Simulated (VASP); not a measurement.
Wanted: the native input for a VASP 6.6.1 run.

| Item | Value |
| --- | --- |
| Task | single point |
| Functional | PBE |
| Dispersion | D3(BJ) |
| Potentials or basis | VASP PAW PBE potentials, release 64 (In_d, P) |
| Cutoff | 520 eV |
| k mesh | 2 × 2 × 1 |
| Occupations | fermi-dirac, width 0.15 eV |
| Spin | no spin polarisation |
| Dipole correction | no |
| Further INCAR settings | LREAL = Auto; ALGO = Normal; EDIFF = 1e-06; NBANDS = 126 |

The structure of InP lies in POSCAR:

```
InP
1.0
    8.3155760000      0.0000000000      0.0000000000
    4.1577880000      7.2015000000      0.0000000000
    0.0000000000      0.0000000000     18.6383440000
In P
12 12
Direct
    0.0000000000      0.0000000000      0.0536528353
   -0.0000027500      0.5000069430      0.0536528353
    0.5000014431      0.0000000000      0.0536528353
    0.4999986931      0.5000069430      0.0536528353
    0.6506395612      0.6837186697      0.2340014757
    0.6344371994      0.1752829272      0.2568200265
    0.1612917369      0.6779004374      0.2486755261
    0.1403663338      0.1487745609      0.2411963209
    0.3435849715      0.3277928209      0.4505496840
    0.3948824464      0.8082482816      0.4477651019
    0.8697856328      0.2590154829      0.4281013378
    0.8113292827      0.8247726168      0.4227199584
    0.1666708597      0.1666597237      0.0991879965
    0.1666681097      0.6666666667      0.0991879965
    0.6666723028      0.1666597237      0.0991879965
    0.6666695528      0.6666666667      0.0991879965
    0.8228338993      0.8178296188      0.2886468884
    0.8079990287      0.3311671180      0.2798800151
    0.3417803001      0.8301048393      0.3004022246
    0.3065002831      0.3377213081      0.2911846675
    0.5512080130      0.4536277164      0.4803913910
    0.5068118755      0.9857807401      0.4917765226
    0.0194082888      0.4554606679      0.4444064344
    0.0496317884      0.9171422620      0.4588122207
```

One way to write it, as run:

INCAR

```
PREC = Accurate ; ENCUT = 520
EDIFF = 1E-6 ; ISMEAR = -1
SIGMA = 0.15 ; LREAL = Auto
LASPH = True ; NELM = 60
ALGO = Normal ; ISIF = 2
LWAVE = False ; LCHARG = False
GGA = PE ; IVDW = 12
NBANDS = 126
```

KPOINTS

```
regular mesh
0
Gamma
  2 2 1
```

Potentials or basis: VASP PAW PBE potentials, release 64 (In_d, P).

Command:

```sh
$ cat potpaw_PBE.64/In_d/POTCAR potpaw_PBE.64/P/POTCAR > POTCAR
$ mpirun -np 1 vasp_std > vasp.out
```

It gave:

The largest force is 3.392 eV/Å, the band gap on the k mesh is 0.10 eV (least direct gap 0.16 eV) and the dispersion energy per atom is -0.237 eV.

Caveat: the k points lie up to 0.44 Å⁻¹ apart; there is no dipole correction, which matters where the two faces differ; semilocal functionals underestimate gaps, and a narrow one can read as zero; spin-orbit coupling is left out, which moves the levels of the heavy elements.

It took 61 min on 1 thread of Intel(R) Xeon(R) Platinum 8259CL CPU @ 2.50GHz (Skylake/Cascade Lake) (shared host), peak memory 1.2 GiB.
